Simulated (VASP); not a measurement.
Set up this calculation in VASP 6.6.1, as the native input.

```
Task                   : single point
Functional             : PBEsol
Potentials or basis    : VASP PAW PBE potentials, release 64 (Cr_pv)
Cutoff                 : 520 eV
k mesh                 : 2 × 2 × 2
Occupations            : fermi-dirac, width 0.24 eV
Spin                   : no spin polarisation
Dipole correction      : no
Further INCAR settings : LREAL = Auto; ALGO = Normal; EDIFF = 1e-06; NBANDS = 110
```

The structure of Cr lies in POSCAR:

```
Cr
1.0
    5.6223840000      0.0000000000      0.0000000000
    0.0000000000      5.6223840000      0.0000000000
    0.0000000000      0.0000000000      5.6223840000
Cr
16
Direct
   -0.0794502830      0.0498365106     -0.0607749311
    0.4288394389      0.0287956141     -0.1068052271
   -0.0417972163      0.5369252616     -0.0824205533
   -0.0459413658      0.0032370610      0.4275588434
    0.2049842202      0.2843989311      0.1876250359
    0.4511253589      0.5763569333     -0.0724781516
    0.4404537292      0.0316591681      0.4611922629
    0.7104815324      0.2704013102      0.2087192906
   -0.0759464313      0.5105841223      0.4484218794
    0.1881586174      0.7614029920      0.2227880557
    0.2137705287      0.2696720822      0.6920551851
    0.4456650417      0.5211846078      0.4651229799
    0.6966617719      0.7844714982      0.1628668551
    0.6845316862      0.2774623718      0.7015173635
    0.2130946588      0.7885978617      0.6989739584
    0.7184141105      0.7359511552      0.6444775028
```

The input as run:

INCAR

```
SYSTEM = Cr
  ALGO = Normal
  EDIFF = 1E-6
  ENCUT = 520
  GGA = PS
  ISIF = 2
  ISMEAR = -1
  LASPH = .TRUE.
  LCHARG = .TRUE.
  LELF = .TRUE.
  LREAL = Auto
  LVHAR = .TRUE.
  LWAVE = .FALSE.
  NBANDS = 110
  NELM = 60
  PREC = Accurate
  SIGMA = 0.24
```

KPOINTS

```
k-points
0
G
  2 2 2
  0 0 0
```

Potentials or basis: VASP PAW PBE potentials, release 64 (Cr_pv).

Run with:

```console
$ cat potpaw_PBE.64/Cr_pv/POTCAR > POTCAR
$ mpirun -np 1 vasp_std > vasp.out
```

Results of the run:

```yaml
Pressure: 10.0 GPa
Largest_force: 4.945 eV/Å
Band_gap_on_the_k_mesh: zero (bands 96 and 97 overlap by 0.17 eV)
```

Caveat: the k points lie up to 0.56 Å⁻¹ apart; the atoms stand as in a frame of molecular dynamics; the PAW data sets were made with another functional, which shifts forces and pressure a little; the run has no spin polarisation.

It took 5.5 min on 1 thread of Intel(R) Xeon(R) Platinum 8559C (Emerald Rapids) (shared host), peak memory 0.3 GiB.
